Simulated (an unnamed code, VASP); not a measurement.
## GaSb: VASP beside the unnamed code

```
CELL_PARAMETERS angstrom
4.34917 0.00000 0.00000
-2.17458 3.76649 0.00000
0.00000 0.00000 18.91029
ATOMIC_POSITIONS crystal
Ga 0.33333 0.66667 0.27525
Ga 0.00000 0.00000 0.56109
Sb 0.66667 0.33333 0.23797
Sb 0.33333 0.66667 0.52380
```

Alike in both runs: task single point; functional PBE; dispersion D3(BJ); k mesh 6 × 6 × 1; occupations gaussian, width 0.05 eV; no spin polarisation.

|  | VASP | unnamed code |
| --- | --- | --- |
| version | VASP 6.6.1 | unnamed code |
| potentials or method | VASP PAW PBE potentials, release 64 (Ga_d, Sb), cutoff 400 eV | scalar-relativistic, plane waves, PAW |
| valence electrons in the cell | 36 | 56 |

The unnamed code gave:

- gap on the k mesh at the Fermi level (eV): 0.34
- least direct gap on the mesh (eV): 0.34
- rms of the force components (eV/Å): 0.041

Which values does VASP return?

gap on the k mesh at the Fermi level (eV): 0.32; least direct gap on the mesh (eV): 0.32; rms of the force components (eV/Å): 0.046.

VASP's potentials hold 36 valence electrons a cell and the unnamed code's 56, so a difference there can come from the potentials and not from the codes.

Spin-orbit coupling is off throughout.

How long it took:

- unnamed code: 8.2 s of wall time on 1 thread of an Arm Neoverse V2, started by `dft run input.yaml --threads 1 --pin off --max-ram 3072MiB --backend cpu --events-out ev --progress --plain --runs-dir out`.

Each time is that of a single run on a host shared with other jobs, which can slow it. A run may also have computed things that aren't shown. The unnamed code was a development build.
